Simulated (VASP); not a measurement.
A run of VASP 6.6.1 is set up as follows.

Contents of INCAR:

```
SYSTEM = Al12Ni8H
ALGO = Normal
EDIFF = 1E-6
ENCUT = 520
GGA = PE
GGA_COMPAT = .FALSE.
ISIF = 2
ISMEAR = -1
ISPIN = 2
LASPH = .TRUE.
LCHARG = .FALSE.
LMAXMIX = 4
LORBIT = 11
LREAL = .FALSE.
LWAVE = .FALSE.
MAGMOM = 0 0 0 0 0 0 0 0 0 0 0 0 0 0 0 0 0 0 0 0 0
NBANDS = 78
NELM = 200
PREC = Accurate
SIGMA = 0.05
```

The input KPOINTS:

```
k-points
0
G
  3 3 2
  0 0 0
```

POSCAR

```
Al12Ni8H
1.0
   -1.9970980000      3.4590750000      4.8808620000
    3.9941960000      0.0000000000      4.8808620000
    3.9941960000      6.9181500000      0.0000000000
Al Ni H
12 8 1
Direct
    0.0077412900      0.0023388966     -0.0190481130
    0.5151445953      0.1771511508      0.0757393536
   -0.0047492207      0.3463487169      0.1558838578
    0.0006707423      0.0167442143      0.4965604753
    0.5089692474      0.1505249157      0.5994286334
    0.0052012337      0.3522766052      0.6550318427
    0.5252529151      0.4854701908      0.2370736068
    0.9896770862      0.6403628535      0.3232558897
    0.4793110178      0.8503721407      0.4049821471
    0.4966617800      0.5260469137      0.7273923886
    0.9725890368      0.6970955394      0.8273803802
    0.4962324901      0.8501485385      0.9222544466
    0.2169455055      0.9539747131      0.2023184270
    0.2533093728      0.5865627645      0.0286758572
    0.2331650355      0.9473846297      0.6933594465
    0.2681123868      0.5676621137      0.5378286313
    0.7385473940      0.3911710861      0.4767761863
    0.7684760184      0.0866188398      0.2905088523
    0.7485899374      0.4044850727      0.9579687145
    0.7823379794      0.0920362602      0.7749231014
    0.7289534084      0.6134324243      0.7904274248
```

Potentials or basis: VASP PAW PBE potentials, release 64 (Al, Ni, H).

Command:

```sh
$ cat potpaw_PBE.64/Al/POTCAR potpaw_PBE.64/Ni/POTCAR potpaw_PBE.64/H/POTCAR > POTCAR
$ mpirun -np 1 vasp_std > vasp.out
```

(1) Estimate the largest force.

(2) What does it give for the net moment?

(3) What does it give for the pressure?

Results:

(1) 2.372 eV/Å.

(2) 0.00 μB per cell.

(3) 8.9 GPa.

Caveat: the k points lie up to 0.42 Å⁻¹ apart; no moment was typed at the start, so none could form.

Timing: the PBE single point behind this (21 atoms in its input) needed 21 min of wall time on one MPI rank of virtual AMD Turin. The host was shared with other jobs.
